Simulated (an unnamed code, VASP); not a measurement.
**Cu in VASP and in the unnamed code**

```
Cu
1.0
     0.00000    1.78942    1.78942
     1.78942    0.00000    1.78942
     1.78942    1.78942    0.00000
Cu
1
Cartesian
  0.0000 0.0000 0.0000
```

Alike in both runs: functional r2SCAN; k mesh 20 × 20 × 20; occupations gaussian, width 0.1 eV; no spin polarisation.

The unnamed code relaxed the structure, and its values are those at the end. VASP's run is a single point on that final structure, the one shown.

|  | VASP | unnamed code |
| --- | --- | --- |
| version | VASP 6.6.1 | unnamed code |
| potentials or method | VASP PAW PBE potentials, release 64 (Cu) | scalar-relativistic, plane waves, PAW |
| plane-wave cutoff (eV) | 660 | 500 |
| valence electrons in the cell | 11 | 19 |

The unnamed code gave:

| Property | Result |
| --- | --- |
| gap on the k mesh at the Fermi level (eV) | none |
| pressure (GPa) | 0.0 |

Task: Which values does VASP return?

Result: gap on the k mesh at the Fermi level (eV): none; pressure (GPa): 0.2.

VASP's potentials were made for PBE, not for r2SCAN. A gap of «none» marks a metal or a gap that the smearing closes. With one functional, cell and mesh, what is left measures potentials, basis and numerics. VASP's potentials hold 11 valence electrons a cell and the unnamed code's 19, so a difference there can come from the potentials and not from the codes.

Time and hardware:

- unnamed code: 16 s of wall time on 8 threads of an AMD EPYC (Zen 3), started by `dft run input.yaml --threads 8 --pin off --max-ram 22528MiB --backend cpu --events-out ev --progress --plain --runs-dir out`.

Each time is that of a single run on a shared host, so it is rough. The unnamed code's time covers its whole relaxation, of 4 steps. The unnamed code was a development build.
